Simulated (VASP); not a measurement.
A run of VASP 6.6.1 is set up as follows.

Contents of INCAR:

```
  ALGO = Normal
  EDIFF = 1E-7
  EDIFFG = -0.01
  ENCUT = 600
  GGA = PE
  IBRION = 2
  ISIF = 3
  ISMEAR = 0
  LASPH = True
  LCHARG = False
  LREAL = False
  LWAVE = False
  NELM = 60
  NSW = 100
  PREC = Accurate
  SIGMA = 0.1
```

File KPOINTS:

```
k-points
0
Gamma
  10 10 4
```

Contents of POSCAR:

```
Ta5F2
1.0
    3.2756223761      0.0000000000      0.0000000000
    0.0000000000      3.2756223761      0.0000000000
    0.0000000000      0.0000000000     10.1230026238
Ta F
5 2
Direct
    0.5000000000      0.5000000000      0.1658693466
    0.5000000000      0.5000000000      0.8341306534
    0.0000000000      0.0000000000      0.0000000000
    0.0000000000      0.0000000000      0.3329645202
    0.0000000000      0.0000000000      0.6670354798
    0.0000000000      0.5000000000      0.5000000000
    0.5000000000      0.0000000000      0.5000000000
```

Potentials or basis: VASP PAW PBE potentials, release 64 (Ta_pv, F).

Launch:

```bash
$ cat potpaw_PBE.64/Ta_pv/POTCAR potpaw_PBE.64/F/POTCAR > POTCAR
$ mpirun -np 1 vasp_std > vasp.out
```

Estimate the relaxed cell.

a = 3.281 Å, b = 3.281 Å, c = 10.068 Å, α = 90.00°, β = 90.00°, γ = 90.00°.

Predict the band gap on the k mesh.

zero (an odd number of electrons rules out a gap without spin polarisation).

Final structure:
```
Ta F
1.0
     3.28053    0.00000    0.00000
     0.00000    3.28053    0.00000
     0.00000    0.00000   10.06834
Ta F
5 2
Cartesian
  1.6403 1.6403 1.6769
  1.6403 1.6403 8.3914
  0.0000 0.0000 0.0000
  0.0000 3.2805 3.3403
  0.0000 0.0000 6.7280
  0.0000 1.6403 5.0342
  1.6403 0.0000 5.0342
```

Caveat: spin-orbit coupling is left out, which moves the levels of the heavy elements.

The PBE cell relaxation behind this (7 atoms in its input) took 34 min of wall time on one MPI rank of Intel Xeon Platinum 8259CL (Skylake/Cascade Lake). The host was shared, so the time is rough.
